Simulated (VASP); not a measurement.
A run of VASP 6.6.1:

Contents of INCAR:

```
PREC = Accurate ; ENCUT = 520
EDIFF = 1E-7 ; ISMEAR = 0
SIGMA = 0.02 ; LREAL = F
LASPH = T ; NELM = 60
ALGO = Normal ; ISIF = 2
LWAVE = F ; LCHARG = F
GGA = PE ; NBANDS = 31
```

The input KPOINTS:

```
regular mesh
0
Gamma
  5 5 4
```

Contents of POSCAR:

```
HfO2
1.0
    3.6044004047      0.0000000000      0.0000000000
    0.0000000000      3.6044004047      0.0000000000
    0.0000000000      0.0000000000      5.2639242861
Hf O
2 4
Direct
    0.5000000000      0.5000000000      0.5000000000
    1.0000000000      0.0000000000      1.0000000000
    1.0000000000      0.5000000000      0.6932927250
    0.5000000000      0.0000000000      0.3067072750
    0.5000000000      0.0000000000      0.8067072750
    1.0000000000      0.5000000000      1.1932927250
```

Potentials or basis: VASP PAW PBE potentials, release 64 (Hf_pv, O).

Command:

```sh
$ cat potpaw_PBE.64/Hf_pv/POTCAR potpaw_PBE.64/O/POTCAR > POTCAR
$ mpirun -np 1 vasp_std > vasp.out
```

Hardware: 1 thread of Intel(R) Xeon(R) 6975P-C (Granite Rapids), on a shared host.

How long does it take, and how much memory?

It took 21 s on 1 thread of Intel(R) Xeon(R) 6975P-C (Granite Rapids), on a shared host, peak memory 0.18 GiB. Counts: scf iterations 16, k points 18.
